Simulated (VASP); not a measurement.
Here is a VASP 6.6.1 calculation.

Contents of INCAR:

```
ALGO     = All            # electronic algorithm
EDIFF    = 1E-7           # SCF threshold, eV
EDIFFG   = -0.04          # ionic threshold
ENCUT    = 1000           # plane-wave cutoff, eV
GGA      = PE             # functional
GGA_COMPAT= False        
IBRION   = 2              # ionic algorithm
ISEARCH  = 1            
ISIF     = 3              # what is computed and relaxed
ISMEAR   = 0              # smearing method
KPAR     = 4            
LASPH    = True           # aspherical terms in the spheres
LCHARG   = False          # write CHGCAR
LREAL    = False          # projectors in reciprocal space
LWAVE    = False          # write WAVECAR
NELM     = 300            # most SCF steps
NELMIN   = 4            
NSW      = 90             # ionic steps
PREC     = Accurate       # precision mode
SIGMA    = 0.1            # smearing width, eV
```

KPOINTS

```
k-points
0
Gamma
  4 4 4
```

File POSCAR:

```
Li2Ru
1.0
    4.3804475451      0.0000000000      0.0000000000
    0.0000000000      4.3804475451      0.0000000000
    0.0000000000      0.0000000000      4.3804475451
Li Ru
4 2
Direct
    0.2500000000      0.2500000000      0.2500000000
    0.2500000000      0.7500000000      0.7500000000
    0.7500000000      0.7500000000      0.2500000000
    0.7500000000      0.2500000000      0.7500000000
    0.0000000000      0.0000000000      0.0000000000
    0.5000000000      0.5000000000      0.5000000000
```

Potentials or basis: VASP PAW PBE potentials, release 64 (Li_sv, Ru_pv).

The run is started by

```bash
$ cat potpaw_PBE.64/Li_sv/POTCAR potpaw_PBE.64/Ru_pv/POTCAR > POTCAR
$ mpirun -np 4 vasp_std > vasp.out
```

Problem. Predict the space group after relaxing (to 0.1 Å).

Solution. Pn-3m (No. 224).

Problem. Predict the relaxed cell.

Solution. a = 5.417 Å, b = 5.417 Å, c = 5.417 Å, α = 90.00°, β = 90.00°, γ = 90.00°.

Final structure:
```
Li Ru
1.0
     5.41654    0.00000    0.00000
     0.00000    5.41654    0.00000
     0.00000    0.00000    5.41654
Li Ru
4 2
Direct
  0.25000 0.25000 0.25000
  0.25000 0.75000 0.75000
  0.75000 0.75000 0.25000
  0.75000 0.25000 0.75000
  0.00000 0.00000 0.00000
  0.50000 0.50000 0.50000
```

Time and hardware: the PBE cell relaxation behind this (6 atoms in its input) needed 11 min of wall time on 4 MPI ranks of Intel Xeon Platinum 8375C (Ice Lake). The host was shared with other jobs, which can slow a run.
